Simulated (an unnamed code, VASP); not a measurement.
# Cl: VASP beside the unnamed code

File POSCAR:

```
Cl
1.0
    3.1252371057     -2.0072452166      0.0000000000
    3.1252371057      2.0072452166      0.0000000000
    0.0000000000      0.0000000000      8.1465598679
Cl
4
Direct
    0.8756350467      0.1243649533      0.6074783337
    0.1243649533      0.8756350467      0.3925216663
    0.6243649533      0.3756350467      0.1074783337
    0.3756350467      0.6243649533      0.8925216663
```

INCAR.step1

```
SYSTEM = Cl
  PREC = Accurate
  ENCUT = 520
  EDIFF = 1E-5
  ISMEAR = 0
  SIGMA = 0.01
  LREAL = .False.
  LASPH = .True.
  NELM = 80
  ALGO = Normal
  ISIF = 2
  LWAVE = .True.
  LCHARG = .False.
  NBANDS = 22
  GGA = PE
```

File INCAR.step2:

```
SYSTEM = Cl
  PREC = Accurate
  ENCUT = 520
  EDIFF = 1E-6
  ISMEAR = 0
  SIGMA = 0.01
  LREAL = .False.
  LASPH = .True.
  NELM = 80
  ALGO = Normal
  ISIF = 2
  LWAVE = .False.
  LCHARG = .False.
  GGA = PE
  LHFCALC = .True.
  HFSCREEN = 0.2079
  PRECFOCK = Normal
  NBANDS = 22
  ISTART = 1
```

KPOINTS

```
Automatic mesh
0
Gamma
  2 2 2
  0 0 0
```

Input for the unnamed code:

```yaml
crystal:
  lattice:
    - [3.1252371057, -2.0072452166, 0.0]
    - [3.1252371057, 2.0072452166, 0.0]
    - [0.0, 0.0, 8.1465598679]
  atoms:
    - { symbol: Cl, position: [0.8756350467, 0.1243649533, 0.6074783337] }
    - { symbol: Cl, position: [0.1243649533, 0.8756350467, 0.3925216663] }
    - { symbol: Cl, position: [0.6243649533, 0.3756350467, 0.1074783337] }
    - { symbol: Cl, position: [0.3756350467, 0.6243649533, 0.8925216663] }
kpoints:
  mp_grid: { grid: [2, 2, 2] }
hamiltonian:
  xc: hse06
scf:
  occupations: { method: fixed }
  n_extra_bands: 5
output:
  forces: true
  stress: true
  eigenvalues: true
```

Alike in both runs: task single point; functional HSE06; k mesh 2 × 2 × 2; no spin polarisation.

|  | VASP | unnamed code |
| --- | --- | --- |
| version | VASP 6.6.1 | unnamed code |
| potentials or method | VASP PAW PBE potentials, release 64 (Cl) | plane waves |
| plane-wave cutoff (eV) | 520 | 420 |
| occupations | gaussian, width 0.01 eV | fixed |
| valence electrons in the cell | 28 | 28 |

```csv
,VASP,unnamed code,unnamed code less VASP
gap on the k mesh at the Fermi level (eV),3.88,3.82,-0.053
pressure (GPa),0.8,1.6,+0.77
"traceless stress, the component that is largest in VASP (GPa)",-3.85,-3.46,+0.384
rms of the force components (eV/Å),0.574,0.440,-0.1338
```

Atom by atom the forces differ by 0.135 eV/Å (rms over components). The unnamed code's warnings: stress exchange threshold loose, stress scf threshold loose.

The k mesh is coarse, so the values compare programs but aren't converged.

Run times:

|  | VASP | unnamed code |
| --- | --- | --- |
| wall time | not given | 3.4 s |
| run on | 1 core | 4 threads |
| processor | Intel Xeon Platinum 8259CL (Skylake/Cascade Lake) | Arm Neoverse V2 |
| launch command | `mpirun -np 1 vasp_std > vasp.out` | `dft run input.yaml --threads 4 --pin off --max-ram 5529MiB --backend cpu --events-out ev --progress --plain --runs-dir out` |

Each run was timed once on a host shared with other jobs, which can slow it. A run may also have computed things that aren't shown. The unnamed code was a development build. These times show the scale of the cost.
